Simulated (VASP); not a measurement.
TiHSe2: single point with PBE+D3(BJ)

TiHSe2, a slab with vacuum:

```
CELL_PARAMETERS angstrom
3.48411 0.00000 0.00000
-1.74205 3.01732 0.00000
0.00000 0.00000 20.12850
ATOMIC_POSITIONS crystal
Ti 0.00000 0.00000 0.27644
Se 0.33333 0.66667 0.35415
Se 0.66667 0.33333 0.19872
H 0.66667 0.33333 0.43712
```

```yaml
Program: VASP 6.6.1
Task: single point
Functional: PBE
Dispersion: D3(BJ)
Potentials_or_basis: VASP PAW PBE potentials, release 64 (Ti_sv, Se, H)
Cutoff: 400 eV
k_mesh: 9 × 9 × 1
Occupations: gaussian, width 0.1 eV
Spin: collinear spin
Starting_moments: "[0.0, 0.0, 0.0, 1.0] μB"
Dipole_correction: yes
Further_INCAR_settings: ALGO = Normal; EDIFF = 1e-06; NBANDS = 24; NELMDL = -8
```

```json
{
 "Largest force": "0.301 eV/Å",
 "Band gap on the k mesh": "zero (filled and empty bands overlap)",
 "Net moment": "1.00 μB per cell",
 "Site moments": "Ti +0.17; Se -0.00, +0.01; H +0.32 μB",
 "Valence electrons inside the program's atomic spheres": "Ti 10.19; Se 3.86, 3.87; H 0.38",
 "Dispersion energy per atom": "-0.258 eV"
}
```

Forces on the atoms (eV/Å):
```
Ti   0.000  0.000 -0.115
Se   0.000  0.000  0.301
Se   0.000  0.000  0.013
H    0.000  0.000 -0.199
```

Levels at points of the mesh, in eV from the Fermi level:
Spin up:
| k point | band 11 | band 12 | band 13 | band 14 | band 15 | band 16 |
| --- | --- | --- | --- | --- | --- | --- |
| (0.00, 0.00, 0.00) | -0.22 | 0.52 | 0.52 | 0.59 | 0.59 | 1.16 |
Spin down:
```csv
k point,band 8,band 9,band 10,band 11,band 12,band 13,band 14,band 15,band 16,band 17
"(0.00, 0.00, 0.00)",-2.03,-2.03,-2.02,0.58,0.58,0.66,0.66,0.69,2.42,3.63
```

Wall time 5.5 min on 1 thread of Intel Xeon 8259CL, with other jobs on the host, peak memory 0.37 GiB.
